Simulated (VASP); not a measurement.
Set up this calculation in VASP 6.6.1, as the native input.

```yaml
Task: relaxation of cell and atoms
Functional: PBE
Potentials_or_basis: VASP PAW PBE potentials, release 64 (B, As)
Cutoff: 600 eV
k_mesh: 12 × 12 × 4
Occupations: gaussian, width 0.1 eV
Spin: no spin polarisation
Dipole_correction: no
Further_INCAR_settings: ALGO = Fast; EDIFF = 1e-06; IBRION = 2; EDIFFG = -0.01; NSW = 100; ISIF = 3
```

The structure of B3As5 lies in POSCAR:

```
B3As5
1.0
    3.4671705439      0.0000000000      0.0000000000
   -1.7335852720      3.0026577703      0.0000000000
    0.0000000000      0.0000000000     12.3721857700
B As
3 5
Direct
    0.0000000000      0.0000000000      0.4787242620
    0.3333333333      0.6666666667      0.0321382383
    0.6666666667      0.3333333333      0.2558185965
    0.6666666667      0.3333333333      0.4246359602
    0.0000000000      0.0000000000      0.9760323112
    0.3333333333      0.6666666667      0.2011396646
    0.0000000000      0.0000000000      0.6480665532
    0.3333333333      0.6666666667      0.7649444140
```

The input as run:

INCAR

```
SYSTEM = B3As5
PREC = Accurate
ENCUT = 600
EDIFF = 1E-6
ISMEAR = 0
SIGMA = 0.1
LREAL = .FALSE.
LASPH = .TRUE.
NELM = 100
ALGO = Fast
ISIF = 3
LWAVE = .FALSE.
LCHARG = .FALSE.
GGA = PE
IBRION = 2
NSW = 100
EDIFFG = -0.01
```

KPOINTS

```
regular mesh
0
G
  12 12 4
  0 0 0
```

Potentials or basis: VASP PAW PBE potentials, release 64 (B, As).

Launch:

```bash
$ cat potpaw_PBE.64/B/POTCAR potpaw_PBE.64/As/POTCAR > POTCAR
$ mpirun -np 1 vasp_std > vasp.out
```

It gave:

- Relaxed volume: 16.04 Å³/atom
- Relaxed cell: a = 3.458 Å, b = 3.458 Å, c = 12.393 Å, α = 90.00°, β = 90.00°, γ = 120.00°
- Space group after relaxing (to 0.1 Å): P3m1 (No. 156)
- Energy gained by relaxing: 0.7 meV/atom
- Ionic steps: 12
- Pressure after relaxing: 0.0 GPa
- Largest force after relaxing: 0.009 eV/Å
- Band gap on the k mesh: zero (bands 17 and 18 overlap by 0.84 eV)

It took 22 min on 1 thread of Oxide Virtual Turin-like Processor (shared host), peak memory 0.38 GiB.
